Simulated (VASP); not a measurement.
# C (Fd-3m) in VASP: a series of runs

The runs below take C through elastic constants, with LDA.

Everything below comes from runs of VASP 6.6.1. Logs are shortened: lines on timing, memory, paths and dates and some standing lists are left out, and cuts for length are marked.

### Step 1. The cell of the first run

It takes space group Fd-3m (No. 227, cubic). The conventional cell has a = 3.454 Å, b = 3.454 Å, c = 3.454 Å, α = 90.00°, β = 90.00°, γ = 90.00°. Within 2.0 Å of C (site symmetry -43m) lie 4 C at 1.50 Å.

### Step 2. Elastic constants, LDA

Input file INCAR:

```
SYSTEM = C
  PREC = Accurate
  ENCUT = 600
  EDIFF = 1E-8
  ISMEAR = 0
  SIGMA = 0.01
  LREAL = .False.
  LASPH = .True.
  NELM = 80
  ALGO = Normal
  ISIF = 3
  LWAVE = .False.
  LCHARG = .False.
  GGA = CA
  NBANDS = 11
  IBRION = 6
  NFREE = 2
  POTIM = 0.015
  NSW = 1
```

Input file KPOINTS:

```
Automatic mesh
0
Gamma
  12 12 12
  0 0 0
```

Input file POSCAR:

```
C
1.0
    0.0000000000      1.7272103675      1.7272103675
    1.7272103675      0.0000000000      1.7272103675
    1.7272103675      1.7272103675      0.0000000000
C
2
Direct
    0.5000000000      0.5000000000      0.5000000000
    0.7500000000      0.7500000000      0.7500000000
```

Potentials or basis: VASP PAW LDA potentials, release 64 (C).

Command:

```sh
$ cat potpaw_LDA.64/C/POTCAR > POTCAR
$ mpirun -np 1 vasp_std > vasp.out
```

OUTCAR:

```text
SYSTEM = C
   PREC = Accurate
   ENCUT = 600
   EDIFF = 1E-8
   ISMEAR = 0
   LREAL = .False.
   LASPH = .True.
   NELM = 80
   ISIF = 3
   GGA = CA
   IBRION = 6
   NFREE = 2
   POTIM = 0.015
   NSW = 1

 ion  position               nearest neighbor table
   1  0.500  0.500  0.500-   2 1.50   2 1.50   2 1.50   2 1.50
   2  0.750  0.750  0.750-   1 1.50   1 1.50   1 1.50   1 1.50

  LATTYP: Found a face centered cubic cell.
 ALAT       =     3.4544207350

  Lattice vectors:

 A1 = (   0.0000000000,   1.7272103675,   1.7272103675)
 A2 = (   1.7272103675,   0.0000000000,   1.7272103675)
 A3 = (   1.7272103675,   1.7272103675,   0.0000000000)

Analysis of symmetry for initial positions (statically):
=====================================================================
 Subroutine PRICEL returns:
 Original cell was already a primitive cell.

 Routine SETGRP: Setting up the symmetry group for a
 face centered cubic supercell.

 Subroutine GETGRP returns: Found 48 space group operations
 (whereof 24 operations were pure point group operations)
 out of a pool of 48 trial point group operations.

The static configuration has the point symmetry T_d .
 The point group associated with its full space group is O_h .

Analysis of symmetry for dynamics (positions and initial velocities):
=====================================================================
 Subroutine PRICEL returns:
 Original cell was already a primitive cell.

 Routine SETGRP: Setting up the symmetry group for a
 face centered cubic supercell.

 Subroutine GETGRP returns: Found 48 space group operations
 (whereof 24 operations were pure point group operations)
 out of a pool of 48 trial point group operations.

The dynamic configuration has the point symmetry T_d .
 The point group associated with its full space group is O_h .

 Subroutine INISYM returns: Found 48 space group operations
 (whereof 24 operations are pure point group operations),
 and found     1 'primitive' translations

[... 665 lines left out ...]
  band No.  band energies     occupation
      1      -4.7031      2.00000
      2      -2.2417      2.00000
      3       5.2708      2.00000
      4       7.2884      2.00000
      5      19.0357      0.00000
      6      21.8617      0.00000
      7      23.7601      0.00000
      8      27.4803      0.00000
      9      31.6720      0.00000
     10      36.4722      0.00000
     11      37.2639      0.00000

 [... further k-points ...]
[... 5 lines left out ...]
  --------------------------------------------------------------------------------------
  -------------------------------------------------------------------------------------
  Total        2.3233955      2.3299022      2.3299022      0.0000000     -0.1255550      0.0000000
  in kB      361.2168601    362.2284585    362.2284585      0.0000000    -19.5199623      0.0000000
  external PRESSURE =     361.8912590 kB  Pullay stress =       0.0000000 kB
[... 17 lines left out ...]
  FREE ENERGIE OF THE ION-ELECTRON SYSTEM (eV)
  ---------------------------------------------------
  free  energy   TOTEN  =       -20.1651857104 eV

  energy  without entropy=      -20.1651857104  energy(sigma->0) =      -20.16518571

 INTERNAL STRAIN TENSORS FROM STRAINED CELLS
 ============================================

 INTERNAL STRAIN TENSOR FOR ION    1 for displacements in x,y,z  (eV/Angst):
          X           Y           Z          XY          YZ          ZX
  --------------------------------------------------------------------------------
  x     0.00000    -0.00000     0.00000     0.00000     8.37095    -0.00000
  y     0.00000    -0.00000    -0.00000     0.00000    -0.00000     8.37128
  z     0.00000     0.00000    -0.00000     8.37278     0.00000     0.00000

 INTERNAL STRAIN TENSORS FROM DISPLACED ATOMS
 ============================================

 INTERNAL STRAIN TENSOR FOR ION    1 for displacements in x,y,z  (eV/Angst):
          X           Y           Z          XY          YZ          ZX
  --------------------------------------------------------------------------------
  x    -0.00000    -0.00000    -0.00000     0.00000     8.37161     0.00000
  y     0.00000    -0.00000     0.00000     0.00000     0.00000     8.37161
  z    -0.00000    -0.00000    -0.00000     8.37161     0.00000     0.00000

 INTERNAL STRAIN TENSOR FOR ION    2 for displacements in x,y,z  (eV/Angst):
          X           Y           Z          XY          YZ          ZX
  --------------------------------------------------------------------------------
  x     0.00000     0.00000     0.00000     0.00000    -8.37161     0.00000
  y    -0.00000     0.00000    -0.00000     0.00000     0.00000    -8.37161
  z     0.00000     0.00000     0.00000    -8.37161     0.00000     0.00000

 Eigenvectors and eigenvalues of the dynamical matrix
 ----------------------------------------------------

   1 f  =   42.478872 THz   266.902625 2PiTHz 1416.942654 cm-1   175.678420 meV
             X         Y         Z           dx          dy          dz
      1.727210  1.727210  1.727210     0.000000   -0.707107    0.000000
      2.590816  2.590816  2.590816     0.000000    0.707107    0.000000
[... 21 lines left out ...]
   6 f  =    0.000000 THz     0.000000 2PiTHz    0.000000 cm-1     0.000000 meV
             X         Y         Z           dx          dy          dz
      1.727210  1.727210  1.727210     0.000000    0.000000    0.707107
      2.590816  2.590816  2.590816     0.000000    0.000000    0.707107

--------------------------------------------------------------------------------------------------------

 ELASTIC MODULI CONTR FROM IONIC RELAXATION (kBar)
 Direction    XX          YY          ZZ          XY          YZ          ZX
 --------------------------------------------------------------------------------
 XX          -0.0000     -0.0000     -0.0000      0.0000      0.0000     -0.0000
 YY          -0.0000     -0.0000     -0.0000      0.0000      0.0000      0.0000
 ZZ          -0.0000     -0.0000     -0.0000      0.0000      0.0000     -0.0000
 XY           0.0000      0.0000      0.0000   -245.7361      0.0000      0.0000
 YZ           0.0000      0.0000      0.0000      0.0000   -245.7361      0.0000
 ZX          -0.0000      0.0000     -0.0000      0.0000      0.0000   -245.7361
 --------------------------------------------------------------------------------

 TOTAL ELASTIC MODULI (kBar)
 Direction    XX          YY          ZZ          XY          YZ          ZX
 --------------------------------------------------------------------------------
 XX       12353.9494   2145.2105   2145.2105      0.0000     -0.0000      0.0000
 YY        2145.2105  12353.9494   2145.2105     -0.0000      0.0000      0.0000
 ZZ        2145.2105   2145.2105  12353.9494      0.0000      0.0000      0.0000
 XY           0.0000     -0.0000      0.0000   6828.9995      0.0000      0.0000
 YZ          -0.0000      0.0000      0.0000      0.0000   6828.9995     -0.0000
 ZX           0.0000      0.0000      0.0000      0.0000     -0.0000   6828.9995
 --------------------------------------------------------------------------------
```

It took 5.6 min on 1 thread of Intel Xeon 8259CL, shared host; peak memory 0.21 GiB.

What came out:

```yaml
Elastic_constants_C11_C12_C44: 1271, 251, 683 GPa
Voigt_bulk_modulus: 591 GPa
Highest_phonon_frequency_at_Γ: 1417 cm⁻¹
```

Phonon frequencies in cm⁻¹ (negative: imaginary):
| q point | frequencies |
| --- | --- |
| (0.000, 0.000, 0.000) | 0 0 0 1417 1417 1417 |

Elastic tensor in Voigt notation (GPa, in the Cartesian axes of the cell as first typed):
```
1271  251  251    0    0    0
 251 1271  251    0    0    0
 251  251 1271    0    0    0
   0    0    0  683    0    0
   0    0    0    0  683    0
   0    0    0    0    0  683
```

Clamped-ion elastic tensor (GPa):
```
1271  251  251    0    0    0
 251 1271  251    0    0    0
 251  251 1271    0    0    0
   0    0    0  707    0    0
   0    0    0    0  707    0
   0    0    0    0    0  707
```

Note on the elastic constants: the cell is under a pressure of 36.1 GPa, the mean of the first three numbers on OUTCAR's first "in kB" line. That line isn't among those quoted here. With IBRION = 6, VASP's tables follow a convention in which the nine constants of the upper-left block (C11, C12, …, C33) lack the cell's pressure, while stability, moduli and sound speeds follow from the slopes of stress against strain, which include it. So 36.1 GPa was added to those nine, and the others, such as C44, are unchanged. That makes C11 1271 GPa in place of 1235, and the Voigt bulk modulus 591 GPa in place of 555. The table in the OUTCAR excerpt is as VASP printed it.

Caveat: the cell is under stress, which shifts elastic constants.

### Step 3. Elastic constants, LDA

This run uses another cell than the first one, of 5.31 Å³/atom.

Input file INCAR:

```
PREC = Accurate
ENCUT = 600
EDIFF = 1E-8
ISMEAR = 0
SIGMA = 0.01
LREAL = False
LASPH = True
NELM = 100
ALGO = Normal
ISIF = 3
LWAVE = False
LCHARG = True
IBRION = 6
NFREE = 2
POTIM = 0.015
NSW = 1
```

Input file KPOINTS:

```
Automatic mesh
0
Gamma
  12 12 12
```

Input file POSCAR:

```
C
1.0
    0.0000000000      1.7447528145      1.7447528145
    1.7447528145      0.0000000000      1.7447528145
    1.7447528145      1.7447528145      0.0000000000
C
2
Direct
    0.5000000000      0.5000000000      0.5000000000
    0.7500000000      0.7500000000      0.7500000000
```

Potentials or basis: VASP PAW LDA potentials, release 64 (C).

Command:

```sh
$ cat potpaw_LDA.64/C/POTCAR > POTCAR
$ mpirun -np 1 vasp_std > vasp.out
```

OUTCAR:

```text
PREC = Accurate
   ENCUT = 600
   EDIFF = 1E-8
   ISMEAR = 0
   LREAL = False
   LASPH = True
   NELM = 100
   ISIF = 3
   IBRION = 6
   NFREE = 2
   POTIM = 0.015
   NSW = 1

 ion  position               nearest neighbor table
   1  0.500  0.500  0.500-   2 1.51   2 1.51   2 1.51   2 1.51
   2  0.750  0.750  0.750-   1 1.51   1 1.51   1 1.51   1 1.51

  LATTYP: Found a face centered cubic cell.
 ALAT       =     3.4895056290

  Lattice vectors:

 A1 = (   0.0000000000,   1.7447528145,   1.7447528145)
 A2 = (   1.7447528145,   0.0000000000,   1.7447528145)
 A3 = (   1.7447528145,   1.7447528145,   0.0000000000)

Analysis of symmetry for initial positions (statically):
=====================================================================
[... 688 lines left out ...]
  x    -0.00000    -0.00000    -0.00000     0.00000     6.47271     0.00000
  y     0.00000     0.00000     0.00000     0.00000     0.00000     6.47271
  z    -0.00000    -0.00000    -0.00000     6.47271     0.00000     0.00000

 INTERNAL STRAIN TENSOR FOR ION    2 for displacements in x,y,z  (eV/Angst):
          X           Y           Z          XY          YZ          ZX
  --------------------------------------------------------------------------------
  x     0.00000     0.00000     0.00000     0.00000    -6.47271     0.00000
  y    -0.00000    -0.00000    -0.00000     0.00000     0.00000    -6.47271
  z     0.00000     0.00000     0.00000    -6.47271     0.00000     0.00000

 Eigenvectors and eigenvalues of the dynamical matrix
 ----------------------------------------------------

   1 f  =   41.220899 THz   258.998548 2PiTHz 1374.981194 cm-1   170.475864 meV
             X         Y         Z           dx          dy          dz
      1.744753  1.744753  1.744753     0.000000   -0.707107    0.000000
      2.617129  2.617129  2.617129     0.000000    0.707107    0.000000
[... 21 lines left out ...]
   6 f  =    0.000000 THz     0.000000 2PiTHz    0.000000 cm-1     0.000000 meV
             X         Y         Z           dx          dy          dz
      1.744753  1.744753  1.744753     0.000000    0.000000    0.707107
      2.617129  2.617129  2.617129     0.000000    0.000000    0.707107

--------------------------------------------------------------------------------------------------------

 ELASTIC MODULI CONTR FROM IONIC RELAXATION (kBar)
 Direction    XX          YY          ZZ          XY          YZ          ZX
 --------------------------------------------------------------------------------
 XX          -0.0000     -0.0000     -0.0000      0.0000      0.0000     -0.0000
 YY          -0.0000     -0.0000     -0.0000      0.0000      0.0000     -0.0000
 ZZ          -0.0000     -0.0000     -0.0000      0.0000      0.0000     -0.0000
 XY           0.0000      0.0000      0.0000   -151.3454      0.0000      0.0000
 YZ           0.0000      0.0000      0.0000      0.0000   -151.3454      0.0000
 ZX          -0.0000     -0.0000     -0.0000      0.0000      0.0000   -151.3454
 --------------------------------------------------------------------------------

 TOTAL ELASTIC MODULI (kBar)
 Direction    XX          YY          ZZ          XY          YZ          ZX
 --------------------------------------------------------------------------------
 XX       11735.9833   1834.2128   1834.2128      0.0000      0.0000      0.0000
 YY        1834.2128  11735.9833   1834.2128     -0.0000      0.0000      0.0000
 ZZ        1834.2128   1834.2128  11735.9833      0.0000      0.0000     -0.0000
 XY           0.0000     -0.0000      0.0000   6421.1234     -0.0000      0.0000
 YZ           0.0000      0.0000      0.0000     -0.0000   6421.1234     -0.0000
 ZX           0.0000      0.0000     -0.0000      0.0000     -0.0000   6421.1234
 --------------------------------------------------------------------------------
```

stdout:

```text
POSCAR found type information on POSCAR C
 POSCAR found :  1 types and       2 ions
 scaLAPACK will be used
 LDA part: xc-table for (Slater(with rela. corr.)+CA(PZ))
 , standard interpolation
 POSCAR, INCAR and KPOINTS ok, starting setup
 FFT: planning ... GRIDC
 FFT: planning ... GRID_SOFT
 FFT: planning ... GRID
 WAVECAR not read
 entering main loop
 Found     1 degrees of freedom:
 Adding 6 more for cell shape distortion
 Finite differences POTIM= 0.01500 DOF=   7
 bond charge predicted
 Finite differences progress:
 bond charge predicted
 Finite differences progress:
 bond charge predicted
 Finite differences progress:
 bond charge predicted
 Finite differences progress:
 bond charge predicted
 Finite differences progress:
 bond charge predicted
 Finite differences progress:
 bond charge predicted
 Finite differences progress:
 bond charge predicted
 Finite differences progress:
 bond charge predicted
 Finite differences progress:
 bond charge predicted
 Finite differences progress:
 bond charge predicted
 Finite differences progress:
 bond charge predicted
 Finite differences progress:
 bond charge predicted
 Finite differences progress:
 bond charge predicted
 Finite differences progress:
```

It took 4.2 min on 1 thread of Intel Xeon 8259CL, shared host; peak memory 0.19 GiB.

What came out:

```yaml
Elastic_constants_C11_C12_C44: 1193, 202, 642 GPa
Voigt_bulk_modulus: 532 GPa
Highest_phonon_frequency_at_Γ: 1375 cm⁻¹
```

Phonon frequencies in cm⁻¹ (negative: imaginary):
| q point | frequencies |
| --- | --- |
| (0.000, 0.000, 0.000) | 0 0 0 1375 1375 1375 |

Elastic tensor in Voigt notation (GPa, in the Cartesian axes of the cell as first typed):
```
1193  202  202    0    0    0
 202 1193  202    0    0    0
 202  202 1193    0    0    0
   0    0    0  642    0    0
   0    0    0    0  642    0
   0    0    0    0    0  642
```

Clamped-ion elastic tensor (GPa):
```
1193  202  202    0    0    0
 202 1193  202    0    0    0
 202  202 1193    0    0    0
   0    0    0  657    0    0
   0    0    0    0  657    0
   0    0    0    0    0  657
```

Note on the elastic constants: here the cell is under a pressure of 19.0 GPa, so 19.0 GPa was added to the nine constants of the upper-left block (C11, C12, …, C33). That makes C11 1193 GPa in place of 1174, and the Voigt bulk modulus 532 GPa in place of 513. The table in the OUTCAR excerpt is as VASP printed it.

Caveat: the cell is under stress, which shifts elastic constants.
